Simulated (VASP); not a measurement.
# Ga4As3P (P6/mmm) in VASP: single point with PBE

Aim: the single point of Ga4As3P with PBE.

Program: VASP 6.6.1. These are calculated values, not measurements. Logs are shortened: lines on timing, memory, paths and dates and some standing lists are left out, and cuts for length are marked.

**1. The cell of the first run**

Symmetry: P6/mmm, No. 191, hexagonal system. The conventional cell has a = 4.927 Å, b = 4.927 Å, c = 7.888 Å, α = 90.00°, β = 90.00°, γ = 120.00°. Within 3.4 Å of Ga (site symmetry 3m) lie 4 Ga at 2.57 to 2.84 Å and 1 As at 2.66 Å and 3 P at 3.12 Å. Within 4.1 Å of P (site symmetry 6/mmm) lie 12 Ga at 3.12 Å and 2 As at 3.94 Å. Within 3.5 Å of As (site symmetry -6m2) lie 2 Ga at 2.66 Å and 6 As at 2.84 Å. As (site symmetry 6/mmm) has 6 As at 2.84 Å within 3.7 Å.

The cell was generated, and may not be a known phase.

**2. Single point, PBE**

INCAR reads:

```
SYSTEM = Ga4As3P
PREC = Accurate ; ENCUT = 500
EDIFF = 1E-6 ; ISMEAR = 0
SIGMA = 0.2 ; LREAL = .False.
LASPH = .True. ; NELM = 120
ALGO = Normal ; ISIF = 2
LWAVE = .False. ; LCHARG = .False.
GGA = PE ; NBANDS = 46
GGA_COMPAT = .False.
```

KPOINTS reads:

```
Automatic mesh
0
Gamma
  4 4 3
  0 0 0
```

POSCAR reads:

```
Ga4As3P
1.0
    4.9267063417     -0.0000000025      0.0000000000
   -2.4633531687      4.2666528502      0.0000000000
    0.0000000000      0.0000000000      7.8883161004
Ga P As
4 1 3
Direct
    0.3333333333      0.6666666667      0.8371767162
    0.6666666667      0.3333333333      0.8371767162
    0.6666666667      0.3333333333      0.1628232838
    0.3333333333      0.6666666667      0.1628232838
    0.0000000000      0.0000000000      0.0000000000
    0.3333333333      0.6666666667      0.5000000000
    0.6666666667      0.3333333333      0.5000000000
    0.0000000000      0.0000000000      0.5000000000
```

Potentials or basis: VASP PAW PBE potentials, release 64 (Ga_d, P, As).

Run with:

```bash
> cat potpaw_PBE.64/Ga_d/POTCAR potpaw_PBE.64/P/POTCAR potpaw_PBE.64/As/POTCAR > POTCAR
> mpirun -np 1 vasp_std > vasp.out
```

OUTCAR:

```text
SYSTEM = Ga4As3P
   PREC = Accurate
   ENCUT = 500
   EDIFF = 1E-6
   ISMEAR = 0
   LREAL = .False.
   LASPH = .True.
   NELM = 120
   ISIF = 2
   GGA = PE

 ion  position               nearest neighbor table
   1  0.333  0.667  0.837-   4 2.57   6 2.66   2 2.84   2 2.84   2 2.84
   2  0.667  0.333  0.837-   3 2.57   7 2.66   1 2.84   1 2.84   1 2.84
   3  0.667  0.333  0.163-   2 2.57   7 2.66   4 2.84   4 2.84   4 2.84
   4  0.333  0.667  0.163-   1 2.57   6 2.66   3 2.84   3 2.84   3 2.84
   5  0.000  0.000  0.000-
   6  0.333  0.667  0.500-   1 2.66   4 2.66   7 2.84   8 2.84   7 2.84   8 2.84   8 2.84   7 2.84

   7  0.667  0.333  0.500-   2 2.66   3 2.66   6 2.84   8 2.84   6 2.84   8 2.84   8 2.84   6 2.84

   8  0.000  0.000  0.500-   6 2.84   7 2.84   7 2.84   6 2.84   7 2.84   6 2.84

  LATTYP: Found a hexagonal cell.
 ALAT       =     4.9267063417
 C/A-ratio  =     1.6011338110

  Lattice vectors:

 A1 = (   4.9267063417,  -0.0000000025,   0.0000000000)
 A2 = (  -2.4633531687,   4.2666528502,   0.0000000000)
 A3 = (   0.0000000000,   0.0000000000,   7.8883161004)

Analysis of symmetry for initial positions (statically):
=====================================================================
 Subroutine PRICEL returns:
 Original cell was already a primitive cell.

 Routine SETGRP: Setting up the symmetry group for a
 hexagonal supercell.

 Subroutine GETGRP returns: Found 24 space group operations
 (whereof 24 operations were pure point group operations)
 out of a pool of 24 trial point group operations.

The static configuration has the point symmetry D_6h.

Analysis of symmetry for dynamics (positions and initial velocities):
=====================================================================
 Subroutine PRICEL returns:
 Original cell was already a primitive cell.

 Routine SETGRP: Setting up the symmetry group for a
 hexagonal supercell.

 Subroutine GETGRP returns: Found 24 space group operations
 (whereof 24 operations were pure point group operations)
 out of a pool of 24 trial point group operations.

The dynamic configuration has the point symmetry D_6h.

 Subroutine INISYM returns: Found 24 space group operations
 (whereof 24 operations are pure point group operations),
 and found     1 'primitive' translations

[... 93 lines left out ...]
   IBRION =     -1    ionic relax: 0-MD 1-quasi-New 2-CG
   NFREE  =      0    steps in history (QN), initial steepest desc. (CG)
   ISIF   =      2    stress and relaxation
   ISYM   =      2    0-nonsym 1-usesym 2-fastsym
   POTIM  = 0.5000    time-step for ionic-motion
   TEBEG  =    0.0;   TEEND  =   0.0 temperature during run
   PSTRESS=    0.0 pullay stress
   NELECT =      72.0000    total number of electrons
   NUPDOWN=      -1.0000    fix difference up-down
   EMIN   =  10.00;   EMAX   =-10.00  energy-range for DOS
   EFERMI =   0.00;   METHOD = LEGACY
   ISMEAR =     0;   SIGMA  =   0.20  broadening in eV -4-tet -1-fermi 0-gaus
   EFERMI_NEDOS =   21; number of points for ismear=-14 and -15
   IALGO  =     38    algorithm
   IMIX   =      4    mixing-type and parameters
     AMIX     =   0.40;   BMIX     =  1.00
     AMIX_MAG =   1.60;   BMIX_MAG =  1.00
  volume/ion in A,a.u.               =      20.73       139.87
  Fermi-wavevector in a.u.,A,eV,Ry     =   1.239680  2.342655 20.909519  1.536806
  Thomas-Fermi vector in A             =   2.374153
   LORBIT       =      0    0 simple, 1 ext, 2 COOP (PROOUT), +10 PAW based schemes
   GGA     = PE    functional components
   LHFCALC =     F    Hartree Fock is set to
   AEXX    =    0.0000 exact exchange contribution
   IVDW    =     0    specifies the selected vdW correction
   LEPSILON=     F    determine dielectric tensor
   LRPA    =     F    only Hartree local field effects (RPA)
 non-spin polarized calculation
 Gauss-broadening in eV      SIGMA  =   0.20
  energy-cutoff  :      500.00
  volume of cell :      165.82
 maximum number of plane-waves:      4219
 NGX is ok and might be reduce to    36

 number of electron      72.0000043 magnetization

 Free energy of the ion-electron system (eV)
  ---------------------------------------------------
  ext. energy  EPLUGINS =         0.00000000
  ---------------------------------------------------
  free energy    TOTEN  =       -28.18440196 eV

  energy without entropy =      -28.09133081  energy(sigma->0) =      -28.13786638

 E-fermi :   4.8952     XC(G=0): -10.3005

 val. band max:        4.8682985448   @ k =   0.2500   0.2500   0.0000
 cond. band min:       5.0733230809   @ k =   0.5000   0.0000   0.3333
 fundamental gap:      0.2050245361
 Fermi energy:         4.8951542650

 k-point     1 :       0.0000    0.0000    0.0000
  band No.  band energies     occupation
      1     -10.1860      2.00000
      2     -10.0489      2.00000
      3     -10.0090      2.00000
      4     -10.0090      2.00000
      5      -9.9642      2.00000
      6      -9.9641      2.00000
[... 381 lines left out ...]
     45       9.6538      0.00000
     46       9.7270      0.00000

------------------------ aborting loop because EDIFF is reached ----------------------------------------

  FORCE on cell =-STRESS in cart. coord.  units (eV):
  Direction    XX          YY          ZZ          XY          YZ          ZX
  --------------------------------------------------------------------------------------
  -------------------------------------------------------------------------------------
  Total       -0.1657951     -0.1657951      0.0274742      0.0000000     -0.0000000     -0.0000000
  in kB       -1.6019682     -1.6019682      0.2654649      0.0000000     -0.0000000     -0.0000000
  external PRESSURE =      -0.9794905 kB  Pullay stress =       0.0000000 kB

 VOLUME and BASIS-vectors are now :
 -----------------------------------------------------------------------------
  energy-cutoff  :      500.00
  volume of cell :      165.82
      direct lattice vectors                 reciprocal lattice vectors
     4.926706342 -0.000000003  0.000000000     0.202975361  0.117187879  0.000000000
    -2.463353169  4.266652850  0.000000000     0.000000000  0.234375759  0.000000000
     0.000000000  0.000000000  7.888316100     0.000000000  0.000000000  0.126769768

 POSITION                                       TOTAL-FORCE (eV/Angst)
 -----------------------------------------------------------------------------------
      0.00000      2.84444      6.60391         0.000000      0.000000      0.011728
      2.46335      1.42222      6.60391        -0.000000     -0.000000      0.011728
      2.46335      1.42222      1.28440         0.000000     -0.000000     -0.011728
      0.00000      2.84444      1.28440         0.000000      0.000000     -0.011728
      0.00000      0.00000      0.00000        -0.000000      0.000000      0.000000
      0.00000      2.84444      3.94416        -0.000000      0.000000      0.000000
      2.46335      1.42222      3.94416        -0.000000      0.000000      0.000000
      0.00000      0.00000      3.94416        -0.000000      0.000000      0.000000
 -----------------------------------------------------------------------------------
    total drift:                               -0.000000      0.000000      0.000000

  FREE ENERGIE OF THE ION-ELECTRON SYSTEM (eV)
  ---------------------------------------------------
  free  energy   TOTEN  =       -28.1844019600 eV

  energy  without entropy=      -28.0913308077  energy(sigma->0) =      -28.13786638
```

It took 56 s on 1 thread of Intel Xeon 8481C, shared host; peak memory 0.28 GiB.

What came out:

```
Free energy            : -28.1844 eV
Pressure               : -0.1 GPa
Largest force          : 0.012 eV/Å
Band gap on the k mesh : zero (bands 36 and 37 overlap by 1.52 eV)
```

Forces on the atoms (eV/Å):
```
Ga   0.000  0.000  0.012
Ga   0.000  0.000  0.012
Ga   0.000  0.000 -0.012
Ga   0.000  0.000 -0.012
P    0.000  0.000  0.000
As   0.000  0.000  0.000
As   0.000  0.000  0.000
As   0.000  0.000  0.000
```

Stress tensor (GPa, compression positive):
```
-0.16  0.00  0.00
 0.00 -0.16  0.00
 0.00  0.00  0.03
```

Caveat: the k points lie up to 0.37 Å⁻¹ apart, too coarse for converged energies and pressures of a metal.

The gap in the log of VASP goes by the Fermi energy; the results here count the filled bands.